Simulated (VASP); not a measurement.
Input of a VASP 6.6.1 run:

File INCAR:

```
SYSTEM = H6C2O
PREC     = Accurate       ! precision mode
ENCUT    = 520            ! plane-wave cutoff, eV
EDIFF    = 1E-6           ! SCF threshold, eV
ISMEAR   = 0              ! smearing method
SIGMA    = 0.1            ! smearing width, eV
LREAL    = .False.        ! projectors in reciprocal space
LASPH    = .True.         ! aspherical terms in the spheres
NELM     = 100            ! most SCF steps
ALGO     = Normal         ! electronic algorithm
ISIF     = 2              ! what is computed and relaxed
LWAVE    = .False.        ! write WAVECAR
LCHARG   = .False.        ! write CHGCAR
LDIPOL   = .True.       
IDIPOL   = 3            
DIPOL    = 0.5 0.5 0.636
GGA      = PE             ! functional
IVDW     = 12             ! dispersion correction
NBANDS   = 20             ! bands
```

File KPOINTS:

```
regular mesh
0
Gamma
  4 4 1
  0 0 0
```

POSCAR

```
H6C2O
1.0
    6.0686302234      0.0000000000      0.0000000000
   -3.0343151117      5.2555879396      0.0000000000
    0.0000000000      0.0000000000     26.5669697854
C O H
2 1 6
Direct
    0.0728839621      0.9856109792      0.6583336566
    0.1745311935      0.8295385754      0.6337369304
    0.1612795472      0.8386789598      0.5795358908
    0.0846954909      0.9780483818      0.6995366355
   -0.1268989340      0.9133940363      0.6475376710
    0.1826466314      1.1853798362      0.6460513470
    0.3749578581      0.8997254238      0.6438876415
    0.0649961533      0.6280517438      0.6450930345
   -0.3346850956      0.3344051975      0.5693143997
```

Potentials or basis: VASP PAW PBE potentials, release 64 (C, O, H).

Launch:

```bash
$ cat potpaw_PBE.64/C/POTCAR potpaw_PBE.64/O/POTCAR potpaw_PBE.64/H/POTCAR > POTCAR
$ mpirun -np 1 vasp_std > vasp.out
```

(1) Predict the dispersion energy per atom.

(2) What does it give for the gap between the frontier levels?

(3) What does it give for the largest force?

Answers

(1) -0.018 eV.

(2) 0.04 eV (least direct gap 0.05 eV).

(3) 1.972 eV/Å.

Caveat: semilocal functionals underestimate gaps, and a narrow one can read as zero.

Run time: the PBE+D3(BJ) single point behind this (9 atoms in its input) took 8.3 min on one MPI rank of Intel Xeon 8481C. The host was shared with other jobs, which can slow a run.
